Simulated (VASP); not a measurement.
Here is a VASP 6.6.1 calculation.

The input INCAR:

```
  PREC = Accurate
  ENCUT = 500
  EDIFF = 1E-6
  ISMEAR = -1
  SIGMA = 0.06122561905347299
  LREAL = F
  LASPH = T
  NELM = 120
  ALGO = Normal
  ISIF = 2
  LWAVE = F
  LCHARG = F
  GGA = PE
  NBANDS = 12
  GGA_COMPAT = F
```

The input KPOINTS:

```
Automatic mesh
0
Gamma
  23 23 23
```

The input POSCAR:

```
Cr
1.0
    2.3700129015      0.0000000000      0.0000000000
    0.0000000000      2.3700129015      0.0000000000
    0.0000000000      0.0000000000      2.3700129015
Cr
1
Direct
    0.0000000000      0.0000000000      0.0000000000
```

Potentials or basis: VASP PAW PBE potentials, release 64 (Cr_pv).

The run is started by

```console
$ cat potpaw_PBE.64/Cr_pv/POTCAR > POTCAR
$ mpirun -np 1 vasp_std > vasp.out
```

(1) What does it give for the pressure?

(2) What does it give for the band gap on the k mesh?

## Answers

(1) -7.0 GPa.

(2) zero (bands 6 and 7 overlap by 1.59 eV).

Caveat: the cell stands under tension; the run has no spin polarisation.

Cost: the PBE single point behind this took 61 s (wall time) on one MPI rank of AMD EPYC 7R13. The host was shared with other jobs.
